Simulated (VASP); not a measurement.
A run of VASP 6.6.1 is set up as follows.

Contents of INCAR:

```
SYSTEM = CoCN
PREC = Accurate ; ENCUT = 600
EDIFF = 1E-6 ; ISMEAR = -1
SIGMA = 0.34 ; LREAL = .False.
LASPH = .True. ; NELM = 120
ALGO = Normal ; ISIF = 2
LWAVE = .False. ; LCHARG = .False.
GGA = PE ; NBANDS = 16
GGA_COMPAT = .False.
```

Contents of KPOINTS:

```
regular mesh
0
Gamma
  6 6 6
  0 0 0
```

The input POSCAR:

```
CoCN
1.0
    1.4019882300      0.8094382820      3.6070378002
   -1.4019882300      0.8094382820      3.6070378002
    0.0000000000     -1.6188765640      3.6070378002
Co C N
1 1 1
Direct
    0.9974950000      0.9974950000      0.9974950000
    0.5551223300      0.5551223300      0.5551223300
    0.4381660000      0.4381660000      0.4381660000
```

Potentials or basis: VASP PAW PBE potentials, release 64 (Co, C, N).

Launch:

```bash
$ cat potpaw_PBE.64/Co/POTCAR potpaw_PBE.64/C/POTCAR potpaw_PBE.64/N/POTCAR > POTCAR
$ mpirun -np 1 vasp_std > vasp.out
```

Question: Predict the band gap on the k mesh.

Answer: Zero (bands 9 and 10 overlap by 2.25 eV).

Question: Predict the pressure.

Answer: 2.4 GPa.

Question: Predict the largest force.

Answer: 0.110 eV/Å.

Stress tensor (GPa, compression positive):
```
2.08 0.00 0.00
0.00 2.08 0.00
0.00 0.00 3.10
```

Caveat: the k points lie up to 0.44 Å⁻¹ apart, too coarse for converged energies and pressures of a metal; so wide a smearing shifts energies and pressures; the run has no spin polarisation. With open d or f shells a metallic result of PBE can be an artefact of self-interaction; +U or a hybrid may open a gap.

Cost: the PBE single point behind this (3 atoms in its input) took 12 s of wall time on one MPI rank of Intel Xeon 8481C. The host was shared with other jobs.
